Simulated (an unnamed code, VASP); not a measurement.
## Sb: VASP beside the unnamed code

The input INCAR:

```
SYSTEM = Sb
PREC = Accurate ; ENCUT = 520
EDIFF = 1E-7 ; ISMEAR = -1
SIGMA = 0.6 ; LREAL = .False.
LASPH = .True. ; NELM = 80
ALGO = Normal ; ISIF = 2
LWAVE = .False. ; LCHARG = .False.
GGA = CA ; NBANDS = 12
```

KPOINTS

```
regular mesh
0
Gamma
  9 9 9
  0 0 0
```

POSCAR

```
Sb
1.0
    2.1456002536      1.2387628840      3.6587425366
   -2.1456002536      1.2387628840      3.6587425366
    0.0000000000     -2.4775257680      3.6587425366
Sb
2
Direct
    0.2359371474      0.2359371474      0.2359371474
    0.7640628526      0.7640628526      0.7640628526
```

Input for the unnamed code:

```yaml
crystal:
  lattice:
    - [2.1456002536, 1.238762884, 3.6587425366]
    - [-2.1456002536, 1.238762884, 3.6587425366]
    - [0.0, -2.477525768, 3.6587425366]
  atoms:
    - { symbol: Sb, position: [0.2359371474, 0.2359371474, 0.2359371474] }
    - { symbol: Sb, position: [0.7640628526, 0.7640628526, 0.7640628526] }
hamiltonian:
  xc: lda
  pseudopotentials:
    kind: paw
    paw:
      Sb: "pseudopotentials/Sb.paw"
basis:
  ecutwfc: 420
  fft_grid_basis: typed
kpoints:
  mp_grid: { grid: [9, 9, 9], shift: [0, 0, 0] }
magnetization:
  spin_polarized: false
scf:
  occupations: { method: fermi_dirac, width: 0.6 }
  lower_state_search: "off"
output:
  stress: true
```

Alike in both runs: task single point; functional LDA; k mesh 9 × 9 × 9; occupations fermi-dirac, width 0.6 eV; no spin polarisation.

|  | VASP | unnamed code |
| --- | --- | --- |
| version | VASP 6.6.1 | unnamed code |
| potentials or method | VASP PAW LDA potentials, release 64 (Sb), cutoff 520 eV | plane waves (420 eV) with PAW, scalar-relativistic |
| valence electrons in the cell | 10 | 30 |

```tsv
	VASP	unnamed code	unnamed code less VASP
pressure (GPa)	1.7	1.4	-0.27
traceless stress, the component that is largest in VASP (GPa)	-0.37	-0.32	+0.052
```

LDA's correlation is that of Perdew and Zunger in VASP and of Perdew and Wang (1992) in the unnamed code. VASP's potentials hold 10 valence electrons a cell and the unnamed code's 30, so a difference there can come from the potentials and not from the codes.

Spin-orbit coupling is off throughout.

Time and hardware:

|  | VASP | unnamed code |
| --- | --- | --- |
| wall time | not given | 4.7 s |
| run on | 1 core | 2 threads |
| processor | AMD EPYC 7R13 | Intel Xeon Platinum 8259CL (Skylake/Cascade Lake) |
| launch command | `mpirun -np 1 vasp_std > vasp.out` | `dft run input.yaml --threads 2 --pin off --max-ram 5120MiB --backend cpu --events-out ev --progress --plain --runs-dir out` |

Each time is that of a single run on a shared host, so it is rough. A time includes anything else that the run computed. The unnamed code was a development build. These times show the scale of the cost.
